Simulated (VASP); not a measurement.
# BP (F-43m) in VASP: single point with LDA

Aim: the single point of BP with LDA.

All numbers are computed with VASP 6.6.1; they aren't measurements. Logs are shortened: lines on timing, memory, paths and dates and some standing lists are left out, and cuts for length are marked.

## Step 1: The cell of the first run

It takes space group F-43m (No. 216, cubic). The conventional cell has a = 4.538 Å, b = 4.538 Å, c = 4.538 Å, α = 90.00°, β = 90.00°, γ = 90.00°. B (site symmetry -43m) has 4 P at 1.97 Å within 2.6 Å. P (site symmetry -43m) has 4 B at 1.97 Å within 2.6 Å.

## Step 2: Single point, LDA

INCAR reads:

```
SYSTEM = BP
ALGO     = Normal         ! electronic algorithm
EDIFF    = 1E-6           ! SCF threshold, eV
ENCUT    = 500            ! plane-wave cutoff, eV
GGA_COMPAT= .False.      
ISIF     = 2              ! what is computed and relaxed
ISMEAR   = 0              ! smearing method
LASPH    = .True.         ! aspherical terms in the spheres
LCHARG   = .False.        ! write CHGCAR
LREAL    = .False.        ! projectors in reciprocal space
LWAVE    = .False.        ! write WAVECAR
NBANDS   = 11             ! bands
NELM     = 120            ! most SCF steps
PREC     = Accurate       ! precision mode
SIGMA    = 0.01           ! smearing width, eV
```

KPOINTS reads:

```
k-points
0
Gamma
  6 6 6
  0 0 0
```

POSCAR reads:

```
BP
1.0
    3.2088510000      0.0000000000      0.0000000000
    1.6044255000      2.7789464830      0.0000000000
    1.6044255000      0.9263154943      2.6200158702
B P
1 1
Direct
    0.0000000000      0.0000000000      0.0000000000
    0.2500000000      0.2500000000      0.2500000000
```

Potentials or basis: VASP PAW LDA potentials, release 64 (B, P).

Launch:

```
cat potpaw_LDA.64/B/POTCAR potpaw_LDA.64/P/POTCAR > POTCAR
mpirun -np 1 vasp_std > vasp.out
```

OUTCAR:

```text
SYSTEM = BP
   EDIFF = 1E-6
   ENCUT = 500
   ISIF = 2
   ISMEAR = 0
   LASPH = .True.
   LREAL = .False.
   NELM = 120
   PREC = Accurate

 ion  position               nearest neighbor table
   1  0.000  0.000  0.000-   2 1.97   2 1.97   2 1.97   2 1.97
   2  0.250  0.250  0.250-   1 1.97   1 1.97   1 1.97   1 1.97

  LATTYP: Found a face centered cubic cell.
 ALAT       =     4.5380006039

  Lattice vectors:

 A1 = (   3.2088510000,   0.0000000000,   0.0000000000)
 A2 = (   1.6044255000,   2.7789464830,   0.0000000000)
 A3 = (   1.6044255000,   0.9263154943,   2.6200158702)

Analysis of symmetry for initial positions (statically):
=====================================================================
 Subroutine PRICEL returns:
 Original cell was already a primitive cell.

 Routine SETGRP: Setting up the symmetry group for a
 face centered cubic supercell.

 Subroutine GETGRP returns: Found 24 space group operations
 (whereof 24 operations were pure point group operations)
 out of a pool of 48 trial point group operations.

The static configuration has the point symmetry T_d .

Analysis of symmetry for dynamics (positions and initial velocities):
=====================================================================
 Subroutine PRICEL returns:
 Original cell was already a primitive cell.

 Routine SETGRP: Setting up the symmetry group for a
 face centered cubic supercell.

 Subroutine GETGRP returns: Found 24 space group operations
 (whereof 24 operations were pure point group operations)
 out of a pool of 48 trial point group operations.

The dynamic configuration has the point symmetry T_d .

 Subroutine INISYM returns: Found 24 space group operations
 (whereof 24 operations are pure point group operations),
 and found     1 'primitive' translations

----------------------------------------------------------------------------------------

                                     Primitive cell

  volume of cell :      23.3633

  direct lattice vectors                    reciprocal lattice vectors
     3.208851000  0.000000000  0.000000000     0.311638029 -0.179924300 -0.127225692
     1.604425500  2.778946483  0.000000000     0.000000000  0.359848600 -0.127225692
     1.604425500  0.926315494  2.620015870     0.000000000  0.000000000  0.381677077

  length of vectors
     3.208851000  3.208851000  3.208851000     0.381677077  0.381677077  0.381677077

  position of ions in fractional coordinates (direct lattice)
     0.000000000  0.000000000  0.000000000
     0.250000000  0.250000000  0.250000000

  ion indices of the primitive-cell ions
   primitive index   ion index
                 1           1
                 2           2

----------------------------------------------------------------------------------------

 KPOINTS: k-points

Automatic generation of k-mesh.
 Grid dimensions read from file:
 generate k-points for:    6    6    6

 Generating k-lattice:

  Cartesian coordinates                     Fractional coordinates (reciprocal lattice)
     0.051939671 -0.029987383 -0.021204282     0.166666667  0.000000000  0.000000000
     0.000000000  0.059974767 -0.021204282     0.000000000  0.166666667  0.000000000
     0.000000000  0.000000000  0.063612846     0.000000000  0.000000000  0.166666667

  Length of vectors
     0.063612846  0.063612846  0.063612846

  Shift w.r.t. Gamma in fractional coordinates (k-lattice)
     0.000000000  0.000000000  0.000000000

 Subroutine IBZKPT returns following result:
 ===========================================

 Found     16 irreducible k-points:

 Following reciprocal coordinates:
            Coordinates               Weight
  0.000000  0.000000  0.000000      1.000000
  0.166667  0.000000  0.000000      8.000000
  0.333333  0.000000  0.000000      8.000000
  0.500000  0.000000  0.000000      4.000000
  0.166667  0.166667  0.000000      6.000000
  0.333333  0.166667  0.000000     24.000000
[... 8 lines left out ...]
 -0.333333  0.333333  0.166667     24.000000
 -0.333333  0.500000  0.166667     12.000000
   k-points           NKPTS =     16   k-points in BZ     NKDIM =     16   number of bands    NBANDS=     11
   number of dos      NEDOS =    301   number of ions     NIONS =      2
   total plane-waves  NPLWV =  13824
   dimension x,y,z NGX =    24 NGY =   24 NGZ =   24
   dimension x,y,z NGXF=    48 NGYF=   48 NGZF=   48
   ions per type =               1   1
   NGX,Y,Z   is equivalent  to a cutoff of  12.43, 12.43, 12.43 a.u.
   NGXF,Y,Z  is equivalent  to a cutoff of  24.87, 24.87, 24.87 a.u.
 SYSTEM =  BP
   PREC   = accura    normal or accurate (medium, high low for compatibility)
   ISTART =      0    job   : 0-new  1-cont  2-samecut
   ICHARG =      2    charge: 1-file 2-atom 10-const
   ISPIN  =      1    spin polarized calculation?
   LNONCOLLINEAR =      F non collinear calculations
   LSORBIT =      F    spin-orbit coupling
   LASPH  =      T    aspherical Exc in radial PAW
   ENCUT  =  500.0 eV  36.75 Ry    6.06 a.u.   5.85  5.85  5.85*2*pi/ulx,y,z
   NELM   =    120;   NELMIN=  2; NELMDL= -5     # of ELM steps
   EDIFF  = 0.1E-05   stopping-criterion for ELM
   LREAL  =      F    real-space projection
   EDIFFG = 0.1E-04   stopping-criterion for IOM
   NSW    =      0    number of steps for IOM
   IBRION =     -1    ionic relax: 0-MD 1-quasi-New 2-CG
   NFREE  =      0    steps in history (QN), initial steepest desc. (CG)
   ISIF   =      2    stress and relaxation
   ISYM   =      2    0-nonsym 1-usesym 2-fastsym
   POTIM  = 0.5000    time-step for ionic-motion
   TEBEG  =    0.0;   TEEND  =   0.0 temperature during run
   PSTRESS=    0.0 pullay stress
   NELECT =       8.0000    total number of electrons
   NUPDOWN=      -1.0000    fix difference up-down
   EMIN   =  10.00;   EMAX   =-10.00  energy-range for DOS
   EFERMI =   0.00;   METHOD = LEGACY
   ISMEAR =     0;   SIGMA  =   0.01  broadening in eV -4-tet -1-fermi 0-gaus
   EFERMI_NEDOS =   21; number of points for ismear=-14 and -15
   IALGO  =     38    algorithm
   IMIX   =      4    mixing-type and parameters
     AMIX     =   0.40;   BMIX     =  1.00
     AMIX_MAG =   1.60;   BMIX_MAG =  1.00
  volume/ion in A,a.u.               =      11.68        78.83
  Fermi-wavevector in a.u.,A,eV,Ry     =   1.145320  2.164341 17.847558  1.311758
  Thomas-Fermi vector in A             =   2.282009
   LORBIT       =      0    0 simple, 1 ext, 2 COOP (PROOUT), +10 PAW based schemes
   GGA     = CA    functional components
   LHFCALC =     F    Hartree Fock is set to
   AEXX    =    0.0000 exact exchange contribution
   IVDW    =     0    specifies the selected vdW correction
   LEPSILON=     F    determine dielectric tensor
   LRPA    =     F    only Hartree local field effects (RPA)
 non-spin polarized calculation
 Gauss-broadening in eV      SIGMA  =   0.01
  energy-cutoff  :      500.00
  volume of cell :       23.36
 maximum number of plane-waves:       609
   NGX = 11   NGY = 11   NGZ = 11

 number of electron       8.0000000 magnetization

 Free energy of the ion-electron system (eV)
  ---------------------------------------------------
  ext. energy  EPLUGINS =         0.00000000
  ---------------------------------------------------
  free energy    TOTEN  =       -14.36945669 eV

  energy without entropy =      -14.36945669  energy(sigma->0) =      -14.36945669

 E-fermi :   7.5542     XC(G=0): -11.0863

 val. band max:        7.4123239893   @ k =   0.0000   0.0000   0.0000
 cond. band min:       8.7088624197   @ k =   0.5000   0.5000   0.0000
 fundamental gap:      1.2965384304
 Fermi energy:         7.5542420737

 k-point     1 :       0.0000    0.0000    0.0000
  band No.  band energies     occupation
      1      -7.9805      2.00000
      2       7.4123      2.00000
      3       7.4123      2.00000
      4       7.4123      2.00000
      5      10.7879      0.00000
      6      10.7879      0.00000
      7      10.7879      0.00000
      8      14.7807      0.00000
      9      18.6638      0.00000
     10      19.5898      0.00000
     11      19.5898      0.00000

 k-point     2 :       0.1667    0.0000    0.0000
  band No.  band energies     occupation
      1      -7.4831      2.00000
      2       4.5923      2.00000
      3       6.7498      2.00000
      4       6.7498      2.00000
      5      11.4005      0.00000
      6      11.6882      0.00000
      7      11.6882      0.00000
      8      16.0176      0.00000
      9      18.3500      0.00000
     10      18.3500      0.00000
     11      19.9035      0.00000

 k-point     3 :       0.3333    0.0000    0.0000
  band No.  band energies     occupation
      1      -6.0658      2.00000
      2       0.7076      2.00000
      3       5.9508      2.00000
      4       5.9508      2.00000
      5      11.2981      0.00000
      6      12.2344      0.00000
      7      12.2344      0.00000
      8      17.3374      0.00000
      9      19.2754      0.00000
     10      19.2754      0.00000
     11      20.6296      0.00000

 k-point     4 :       0.5000    0.0000    0.0000
  band No.  band energies     occupation
      1      -4.6482      2.00000
      2      -1.6002      2.00000
      3       5.6633      2.00000
      4       5.6633      2.00000
      5      11.1909      0.00000
      6      12.0879      0.00000
      7      12.0879      0.00000
      8      17.3281      0.00000
      9      21.9491      0.00000
     10      21.9820      0.00000
     11      21.9820      0.00000
[... 127 lines left out ...]
 k-point    14 :       0.5000    0.3333    0.1667
  band No.  band energies     occupation
      1      -4.8454      2.00000
      2       0.9508      2.00000
      3       2.4052      2.00000
      4       4.1480      2.00000
      5      11.3598      0.00000
      6      12.8509      0.00000
      7      13.8668      0.00000
      8      16.8500      0.00000
      9      19.9916      0.00000
     10      20.9136      0.00000
     11      24.9105      0.00000

 k-point    15 :      -0.3333    0.3333    0.1667
  band No.  band energies     occupation
      1      -3.5419      2.00000
      2      -0.6425      2.00000
      3       1.9202      2.00000
      4       3.4296      2.00000
      5      11.8396      0.00000
      6      13.0802      0.00000
      7      15.9225      0.00000
      8      16.5151      0.00000
      9      17.8149      0.00000
     10      22.1450      0.00000
     11      24.7989      0.00000

 k-point    16 :      -0.3333    0.5000    0.1667
  band No.  band energies     occupation
      1      -2.9439      2.00000
      2      -0.7013      2.00000
      3       2.1028      2.00000
      4       2.2164      2.00000
      5      11.1918      0.00000
      6      11.7680      0.00000
      7      16.4908      0.00000
      8      17.0907      0.00000
      9      20.2258      0.00000
     10      23.5051      0.00000
     11      23.7317      0.00000

------------------------ aborting loop because EDIFF is reached ----------------------------------------

  FORCE on cell =-STRESS in cart. coord.  units (eV):
  Direction    XX          YY          ZZ          XY          YZ          ZX
  --------------------------------------------------------------------------------------
  -------------------------------------------------------------------------------------
  Total       -0.7571894     -0.7571894     -0.7571894      0.0000000      0.0000000     -0.0000000
  in kB      -51.9255886    -51.9255886    -51.9255886      0.0000000      0.0000000     -0.0000000
  external PRESSURE =     -51.9255886 kB  Pullay stress =       0.0000000 kB

 VOLUME and BASIS-vectors are now :
 -----------------------------------------------------------------------------
  energy-cutoff  :      500.00
  volume of cell :       23.36
      direct lattice vectors                 reciprocal lattice vectors
     3.208851000  0.000000000  0.000000000     0.311638029 -0.179924300 -0.127225692
     1.604425500  2.778946483  0.000000000     0.000000000  0.359848600 -0.127225692
     1.604425500  0.926315494  2.620015870     0.000000000  0.000000000  0.381677077

 POSITION                                       TOTAL-FORCE (eV/Angst)
 -----------------------------------------------------------------------------------
      0.00000      0.00000      0.00000         0.000000      0.000000      0.000000
      1.60443      0.92632      0.65500        -0.000000     -0.000000     -0.000000
 -----------------------------------------------------------------------------------
    total drift:                                0.000000      0.000000      0.000000

  FREE ENERGIE OF THE ION-ELECTRON SYSTEM (eV)
  ---------------------------------------------------
  free  energy   TOTEN  =       -14.3694566942 eV

  energy  without entropy=      -14.3694566942  energy(sigma->0) =      -14.36945669
```

It took 2.5 s on 1 thread of Intel Xeon 6975P-C (Granite Rapids), shared host; peak memory 0.11 GiB.

What came out:

```yaml
Free_energy: -14.3695 eV
Pressure: -5.2 GPa
Band_gap_on_the_k_mesh: 1.30 eV, indirect (least direct gap 3.38 eV)
```
